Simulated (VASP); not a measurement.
# Rb2CoO2 (I4/mmm) in VASP: further runs

Runs on Rb2CoO2. Level: PBE. Tasks: single point.

Program: VASP 6.6.1. These are calculated values, not measurements. Logs are shortened: lines on timing, memory, paths and dates and some standing lists are left out, and cuts for length are marked.

### 1 The cell of the first run

It takes space group I4/mmm (No. 139, tetragonal). Conventional cell: a = 4.229 Å, b = 4.229 Å, c = 13.346 Å, α = 90.00°, β = 90.00°, γ = 90.00°. Within 4.3 Å of Rb (site symmetry 4mm) lie 5 O at 2.91 to 3.01 Å and 4 Co at 3.64 Å and 9 Rb at 3.92 to 4.23 Å. Within 2.3 Å of O (site symmetry 4mm) lie 1 Co at 1.70 Å. Co (site symmetry 4/mmm) has 2 O at 1.70 Å within 2.3 Å.

### 2 Single point, PBE

Contents of INCAR:

```
SYSTEM = Rb2CoO2
PREC     = Accurate       ! precision mode
ENCUT    = 520            ! plane-wave cutoff, eV
EDIFF    = 1E-6           ! SCF threshold, eV
ISMEAR   = -1             ! smearing method
SIGMA    = 0.1            ! smearing width, eV
LREAL    = .FALSE.        ! projectors in reciprocal space
LASPH    = .TRUE.         ! aspherical terms in the spheres
NELM     = 80             ! most SCF steps
ALGO     = Normal         ! electronic algorithm
ISIF     = 2              ! what is computed and relaxed
LWAVE    = .FALSE.        ! write WAVECAR
LCHARG   = .FALSE.        ! write CHGCAR
GGA      = PE             ! functional
NBANDS   = 28             ! bands
```

Contents of KPOINTS:

```
Automatic mesh
0
G
  5 5 5
  0 0 0
```

Contents of POSCAR:

```
Rb2CoO2
1.0
    0.0000000000      4.2292600000      0.0000000000
    4.2292600000      0.0000000000      0.0000000000
    2.1146300000      2.1146300000     -6.6728100000
Rb O Co
2 2 1
Direct
    0.3451000000      0.3451000000      0.3098000000
    0.6549000000      0.6549000000      0.6902000000
    0.1273000000      0.1273000000      0.7454000000
    0.8727000000      0.8727000000      0.2546000000
    0.0000000000      0.0000000000      0.0000000000
```

Potentials or basis: VASP PAW PBE potentials, release 64 (Rb_sv, O, Co).

The run is started by

```console
> cat potpaw_PBE.64/Rb_sv/POTCAR potpaw_PBE.64/O/POTCAR potpaw_PBE.64/Co/POTCAR > POTCAR
> mpirun -np 1 vasp_std > vasp.out
```

OUTCAR:

```text
SYSTEM = Rb2CoO2
   PREC = Accurate
   ENCUT = 520
   EDIFF = 1E-6
   ISMEAR = -1
   LREAL = .FALSE.
   LASPH = .TRUE.
   NELM = 80
   ISIF = 2
   GGA = PE

 ion  position               nearest neighbor table
   1  0.345  0.345  0.310-   3 2.91   4 3.01   4 3.01   4 3.01   4 3.01   5 3.64   5 3.64   5 3.64
                             5 3.64   2 3.92   2 3.92   2 3.92   2 3.92   2 4.13
   2  0.655  0.655  0.690-   4 2.91   3 3.01   3 3.01   3 3.01   3 3.01   5 3.64   5 3.64   5 3.64
                             5 3.64   1 3.92   1 3.92   1 3.92   1 3.92   1 4.13
   3  0.127  0.127  0.745-   5 1.70   1 2.91   2 3.01   2 3.01   2 3.01   2 3.01
   4  0.873  0.873  0.255-   5 1.70   2 2.91   1 3.01   1 3.01   1 3.01   1 3.01
   5  0.000  0.000  0.000-   3 1.70   4 1.70   2 3.64   1 3.64   2 3.64   1 3.64   1 3.64   2 3.64
                             2 3.64   1 3.64

  LATTYP: Found a body centered tetragonal cell.
 ALAT       =     4.2292600000
 C/A-ratio  =     3.1555449417

  Lattice vectors:

 A1 = (  -2.1146300000,   2.1146300000,   6.6728100000)
 A2 = (   2.1146300000,  -2.1146300000,   6.6728100000)
 A3 = (   2.1146300000,   2.1146300000,  -6.6728100000)

Analysis of symmetry for initial positions (statically):
=====================================================================
 Subroutine PRICEL returns:
 Original cell was already a primitive cell.

 Routine SETGRP: Setting up the symmetry group for a
 body centered tetragonal supercell.

 Subroutine GETGRP returns: Found 16 space group operations
 (whereof 16 operations were pure point group operations)
 out of a pool of 16 trial point group operations.

The static configuration has the point symmetry D_4h.

Analysis of symmetry for dynamics (positions and initial velocities):
=====================================================================
 Subroutine PRICEL returns:
 Original cell was already a primitive cell.

 Routine SETGRP: Setting up the symmetry group for a
 body centered tetragonal supercell.

 Subroutine GETGRP returns: Found 16 space group operations
 (whereof 16 operations were pure point group operations)
 out of a pool of 16 trial point group operations.

The dynamic configuration has the point symmetry D_4h.

 Subroutine INISYM returns: Found 16 space group operations
 (whereof 16 operations are pure point group operations),
 and found     1 'primitive' translations

----------------------------------------------------------------------------------------

                                     Primitive cell

  volume of cell :     119.3542

  direct lattice vectors                    reciprocal lattice vectors
     0.000000000  4.229260000  0.000000000     0.000000000  0.236447984  0.074930951
     4.229260000  0.000000000  0.000000000     0.236447984  0.000000000  0.074930951
     2.114630000  2.114630000 -6.672810000     0.000000000  0.000000000 -0.149861902

  length of vectors
     4.229260000  4.229260000  7.312298775     0.248036885  0.248036885  0.149861902

  position of ions in fractional coordinates (direct lattice)
     0.345100000  0.345100000  0.309800000
     0.654900000  0.654900000  0.690200000
     0.127300000  0.127300000  0.745400000
     0.872700000  0.872700000  0.254600000
     0.000000000  0.000000000  0.000000000

  ion indices of the primitive-cell ions
   primitive index   ion index
                 1           1
                 2           2
                 3           3
                 4           4
                 5           5

----------------------------------------------------------------------------------------

 KPOINTS: Automatic mesh

Automatic generation of k-mesh.
 Grid dimensions read from file:
 generate k-points for:    5    5    5

 Generating k-lattice:

  Cartesian coordinates                     Fractional coordinates (reciprocal lattice)
     0.000000000  0.047289597  0.014986190     0.200000000  0.000000000 -0.000000000
     0.047289597  0.000000000  0.014986190     0.000000000  0.200000000 -0.000000000
     0.000000000  0.000000000 -0.029972380     0.000000000  0.000000000  0.200000000

  Length of vectors
     0.049607377  0.049607377  0.029972380

  Shift w.r.t. Gamma in fractional coordinates (k-lattice)
     0.000000000  0.000000000  0.000000000

 Subroutine IBZKPT returns following result:
 ===========================================

 Found     18 irreducible k-points:

 Following reciprocal coordinates:
            Coordinates               Weight
  0.000000  0.000000  0.000000      1.000000
  0.200000  0.000000 -0.000000      8.000000
  0.400000  0.000000  0.000000      8.000000
  0.200000  0.200000 -0.000000      8.000000
  0.400000  0.200000 -0.000000     16.000000
 -0.400000  0.200000  0.000000     16.000000
[... 10 lines left out ...]
  0.000000  0.000000  0.400000      2.000000
 -0.200000  0.000000  0.400000      4.000000
   k-points           NKPTS =     18   k-points in BZ     NKDIM =     18   number of bands    NBANDS=     28
   number of dos      NEDOS =    301   number of ions     NIONS =      5
   total plane-waves  NPLWV =  55296
   dimension x,y,z NGX =    32 NGY =   32 NGZ =   54
   dimension x,y,z NGXF=    64 NGYF=   64 NGZF=  108
   ions per type =               2   2   1
   NGX,Y,Z   is equivalent  to a cutoff of  12.58, 12.58, 12.28 a.u.
   NGXF,Y,Z  is equivalent  to a cutoff of  25.16, 25.16, 24.55 a.u.
 SYSTEM =  Rb2CoO2
   PREC   = accura    normal or accurate (medium, high low for compatibility)
   ISTART =      0    job   : 0-new  1-cont  2-samecut
   ICHARG =      2    charge: 1-file 2-atom 10-const
   ISPIN  =      1    spin polarized calculation?
   LNONCOLLINEAR =      F non collinear calculations
   LSORBIT =      F    spin-orbit coupling
   LASPH  =      T    aspherical Exc in radial PAW
   ENCUT  =  520.0 eV  38.22 Ry    6.18 a.u.   7.86  7.86 13.60*2*pi/ulx,y,z
   NELM   =     80;   NELMIN=  2; NELMDL= -5     # of ELM steps
   EDIFF  = 0.1E-05   stopping-criterion for ELM
   LREAL  =      F    real-space projection
   EDIFFG = 0.1E-04   stopping-criterion for IOM
   NSW    =      0    number of steps for IOM
   IBRION =     -1    ionic relax: 0-MD 1-quasi-New 2-CG
   NFREE  =      0    steps in history (QN), initial steepest desc. (CG)
   ISIF   =      2    stress and relaxation
   ISYM   =      2    0-nonsym 1-usesym 2-fastsym
   POTIM  = 0.5000    time-step for ionic-motion
   TEBEG  =    0.0;   TEEND  =   0.0 temperature during run
   PSTRESS=    0.0 pullay stress
   NELECT =      39.0000    total number of electrons
   NUPDOWN=      -1.0000    fix difference up-down
   EMIN   =  10.00;   EMAX   =-10.00  energy-range for DOS
   EFERMI =   0.00;   METHOD = LEGACY
   ISMEAR =    -1;   SIGMA  =   0.10  broadening in eV -4-tet -1-fermi 0-gaus
   EFERMI_NEDOS =   21; number of points for ismear=-14 and -15
   IALGO  =     38    algorithm
   IMIX   =      4    mixing-type and parameters
     AMIX     =   0.40;   BMIX     =  1.00
     AMIX_MAG =   1.60;   BMIX_MAG =  1.00
  volume/ion in A,a.u.               =      23.87       161.09
  Fermi-wavevector in a.u.,A,eV,Ry     =   1.127588  2.130833 17.299198  1.271455
  Thomas-Fermi vector in A             =   2.264275
   LORBIT       =      0    0 simple, 1 ext, 2 COOP (PROOUT), +10 PAW based schemes
   GGA     = PE    functional components
   LHFCALC =     F    Hartree Fock is set to
   AEXX    =    0.0000 exact exchange contribution
   IVDW    =     0    specifies the selected vdW correction
   LEPSILON=     F    determine dielectric tensor
   LRPA    =     F    only Hartree local field effects (RPA)
 non-spin polarized calculation
  energy-cutoff  :      520.00
  volume of cell :      119.35
 maximum number of plane-waves:      3226
   NGX = 15   NGY = 15   NGZ = 27

 number of electron      39.0000003 magnetization

 Free energy of the ion-electron system (eV)
  ---------------------------------------------------
  ext. energy  EPLUGINS =         0.00000000
  ---------------------------------------------------
  free energy    TOTEN  =       -23.76207143 eV

  energy without entropy =      -23.51077239  energy(sigma->0) =      -23.63642191

 E-fermi :   1.3695     XC(G=0):  -8.2685

 val. band max:        1.3674227317   @ k =   0.4000   0.0000   0.0000
 cond. band min:       1.3973168990   @ k =  -0.2000  -0.4000   0.2000
 fundamental gap:      0.0298941673
 Fermi energy:         1.3695047163

 k-point     1 :       0.0000    0.0000    0.0000
  band No.  band energies     occupation
      1     -25.5388      2.00000
      2     -25.4545      2.00000
      3     -16.5930      2.00000
      4     -16.1126      2.00000
      5      -9.9788      2.00000
      6      -9.6274      2.00000
[... 20 lines left out ...]
     27       8.0366      0.00000
     28       8.0367      0.00000

 k-point     2 :       0.2000    0.0000   -0.0000
  band No.  band energies     occupation
      1     -25.5247      2.00000
      2     -25.4563      2.00000
      3     -16.6088      2.00000
      4     -16.1218      2.00000
      5      -9.9383      2.00000
      6      -9.6628      2.00000
[... 20 lines left out ...]
     27       7.8906      0.00000
     28       7.9935      0.00000

 k-point     3 :       0.4000    0.0000    0.0000
  band No.  band energies     occupation
      1     -25.4943      2.00000
      2     -25.4669      2.00000
      3     -16.6348      2.00000
      4     -16.1371      2.00000
      5      -9.8505      2.00000
      6      -9.7442      2.00000
[... 20 lines left out ...]
     27       8.2758      0.00000
     28       8.4049      0.00000

 k-point     4 :       0.2000    0.2000   -0.0000
  band No.  band energies     occupation
      1     -25.5111      2.00000
      2     -25.4584      2.00000
      3     -16.6172      2.00000
      4     -16.1193      2.00000
      5      -9.8719      2.00000
      6      -9.7458      2.00000
[... 392 lines left out ...]
     27       7.9837      0.00000
     28       8.2040      0.00000

 k-point    17 :       0.0000    0.0000    0.4000
  band No.  band energies     occupation
      1     -25.5303      2.00000
      2     -25.4631      2.00000
      3     -16.6161      2.00000
      4     -16.0892      2.00000
      5      -9.8204      2.00000
      6      -9.6403      2.00000
[... 20 lines left out ...]
     27       7.0633      0.00000
     28       7.3217      0.00000

 k-point    18 :      -0.2000    0.0000    0.4000
  band No.  band energies     occupation
      1     -25.5162      2.00000
      2     -25.4650      2.00000
      3     -16.6277      2.00000
      4     -16.1027      2.00000
      5      -9.7806      2.00000
      6      -9.7090      2.00000
[... 20 lines left out ...]
     27       7.5702      0.00000
     28       7.7182      0.00000

------------------------ aborting loop because EDIFF is reached ----------------------------------------

  FORCE on cell =-STRESS in cart. coord.  units (eV):
  Direction    XX          YY          ZZ          XY          YZ          ZX
  --------------------------------------------------------------------------------------
  -------------------------------------------------------------------------------------
  Total        0.0237451      0.0237451     -2.4930577      0.0000000      0.0000000      0.0000000
  in kB        0.3187477      0.3187477    -33.4661220      0.0000000      0.0000000      0.0000000
  external PRESSURE =     -10.9428755 kB  Pullay stress =       0.0000000 kB

 VOLUME and BASIS-vectors are now :
 -----------------------------------------------------------------------------
  energy-cutoff  :      520.00
  volume of cell :      119.35
      direct lattice vectors                 reciprocal lattice vectors
     0.000000000  4.229260000  0.000000000     0.000000000  0.236447984  0.074930951
     4.229260000  0.000000000  0.000000000     0.236447984  0.000000000  0.074930951
     2.114630000  2.114630000 -6.672810000     0.000000000  0.000000000 -0.149861902

 POSITION                                       TOTAL-FORCE (eV/Angst)
 -----------------------------------------------------------------------------------
      2.11463      2.11463     -2.06724        -0.000000     -0.000000      0.311387
      4.22926      4.22926     -4.60557        -0.000000     -0.000000     -0.311387
      2.11463      2.11463     -4.97391        -0.000000     -0.000000     -0.578222
      4.22926      4.22926     -1.69890        -0.000000     -0.000000      0.578222
      0.00000      0.00000      0.00000         0.000000      0.000000      0.000000
 -----------------------------------------------------------------------------------
    total drift:                                0.000000      0.000000     -0.000000

  FREE ENERGIE OF THE ION-ELECTRON SYSTEM (eV)
  ---------------------------------------------------
  free  energy   TOTEN  =       -23.7620714304 eV

  energy  without entropy=      -23.5107723947  energy(sigma->0) =      -23.63642191
```

It took 36 s on 1 thread of Oxide Virtual Turin-like, shared host; peak memory 0.22 GiB.

Results:

| Quantity | Value |
| --- | --- |
| Free energy | -23.7621 eV |
| Pressure | -1.1 GPa |
| Largest force | 0.578 eV/Å |
| Band gap on the k mesh | zero (an odd number of electrons rules out a gap without spin polarisation) |

Forces in eV/Å, atoms in the order of the input:
```
Rb   0.000  0.000  0.311
Rb   0.000  0.000 -0.311
O    0.000  0.000 -0.578
O    0.000  0.000  0.578
Co   0.000  0.000  0.000
```

Stress tensor (GPa, compression positive):
```
 0.03  0.00  0.00
 0.00  0.03  0.00
 0.00  0.00 -3.35
```

Levels at points of the mesh, in eV from the Fermi level:
```csv
k point,band 15,band 16,band 17,band 18,band 19,band 20,band 21,band 22,band 23,band 24
"(0.00, 0.00, 0.00)",-2.72,-2.72,-1.46,-0.62,-0.40,0.20,0.20,2.16,3.93,5.23
```

Caveat: the run has no spin polarisation.

### 3 Single point, PBE

Contents of INCAR:

```
SYSTEM = Rb2CoO2
ALGO = Normal
EDIFF = 1E-6
ENCUT = 520
GGA = PE
ISIF = 2
ISMEAR = 1
LASPH = .True.
LCHARG = .False.
LREAL = .False.
LWAVE = .False.
NBANDS = 28
NELM = 100
PREC = Accurate
SIGMA = 0.01
```

Contents of KPOINTS:

```
k-points
0
Gamma
  5 5 5
  0 0 0
```

POSCAR is that of step 2.

Potentials or basis: VASP PAW PBE potentials, release 64 (Rb_sv, O, Co).

The run is started by

```console
> cat potpaw_PBE.64/Rb_sv/POTCAR potpaw_PBE.64/O/POTCAR potpaw_PBE.64/Co/POTCAR > POTCAR
> mpirun -np 1 vasp_std > vasp.out
```

It took 35 s on 1 thread of Oxide Virtual Turin-like, shared host; peak memory 0.21 GiB.

It converged, with:

* Free energy: -23.5962 eV
* Pressure: -1.4 GPa
* Largest force: 0.722 eV/Å
* Band gap on the k mesh: zero (an odd number of electrons rules out a gap without spin polarisation)

Forces on the atoms (eV/Å):
```
Rb   0.000  0.000  0.314
Rb   0.000  0.000 -0.314
O    0.000  0.000 -0.722
O    0.000  0.000  0.722
Co   0.000  0.000  0.000
```

Stress tensor (GPa, compression positive):
```
-0.09  0.00  0.00
 0.00 -0.09  0.00
 0.00  0.00 -3.97
```

Levels at points of the mesh, in eV from the Fermi level:
```tsv
k point	band 16	band 17	band 18	band 19	band 20	band 21	band 22	band 23
(0.00, 0.00, 0.00)	-2.81	-1.50	-0.59	-0.37	0.14	0.14	2.10	3.87
```

Caveat: the run has no spin polarisation. Spin polarisation is off, so any magnetic state and its effect on volume and gap are missing.

### 4 Single point, PBE

Contents of INCAR:

```
PREC     = Accurate       # precision mode
ENCUT    = 520            # plane-wave cutoff, eV
EDIFF    = 1E-6           # SCF threshold, eV
ISMEAR   = -1             # smearing method
SIGMA    = 0.01           # smearing width, eV
LREAL    = False          # projectors in reciprocal space
LASPH    = True           # aspherical terms in the spheres
NELM     = 100            # most SCF steps
ALGO     = Normal         # electronic algorithm
ISIF     = 2              # what is computed and relaxed
LWAVE    = False          # write WAVECAR
LCHARG   = False          # write CHGCAR
GGA      = PE             # functional
NBANDS   = 28             # bands
```

Contents of KPOINTS:

```
regular mesh
0
Gamma
  5 5 5
```

POSCAR is that of step 3.

The run is started by

```console
> cat potpaw_PBE.64/Rb_sv/POTCAR potpaw_PBE.64/O/POTCAR potpaw_PBE.64/Co/POTCAR > POTCAR
> mpirun -np 1 vasp_std > vasp.out
```

Wall time 38 s (1 thread of Oxide Virtual Turin-like, shared host); peak memory 0.21 GiB.

The run converged. Its results:

```
Free energy            : -23.5988 eV
Pressure               : -1.4 GPa
Largest force          : 0.719 eV/Å
Band gap on the k mesh : zero (an odd number of electrons rules out a gap without spin polarisation)
```

Forces in eV/Å, atoms in the order of the input:
```
Rb   0.000  0.000  0.314
Rb   0.000  0.000 -0.314
O    0.000  0.000 -0.719
O    0.000  0.000  0.719
Co   0.000  0.000  0.000
```

Stress tensor (GPa, compression positive):
```
-0.09  0.00  0.00
 0.00 -0.09  0.00
 0.00  0.00 -3.96
```

Levels at points of the mesh, in eV from the Fermi level:
| k point | band 17 | band 18 | band 19 | band 20 | band 21 | band 22 |
| --- | --- | --- | --- | --- | --- | --- |
| (0.00, 0.00, 0.00) | -1.51 | -0.60 | -0.38 | 0.14 | 0.14 | 2.09 |

Caveat: the run has no spin polarisation. Spin polarisation is off, so any magnetic state and its effect on volume and gap are missing.

### 5 Summary

```tsv
smearing	gap on the mesh (eV)	pressure (GPa)	largest force (eV/Å)
fermi-dirac 0.1 eV	none	-1.1	0.58
methfessel-paxton 0.01 eV	none	-1.4	0.72
fermi-dirac 0.01 eV	none	-1.4	0.72
```

Alike in all rows: task single point; level PBE; potentials or basis VASP PAW PBE potentials, release 64 (Rb_sv, O, Co); no spin polarisation; cell as given; k mesh 5 × 5 × 5; cutoff (eV) 520.

Caveats: the run has no spin polarisation.

Total energies depend on the potentials used, so only differences within one code and one set of settings carry meaning.

The gap in the log of VASP goes by the Fermi energy; the results here count the filled bands.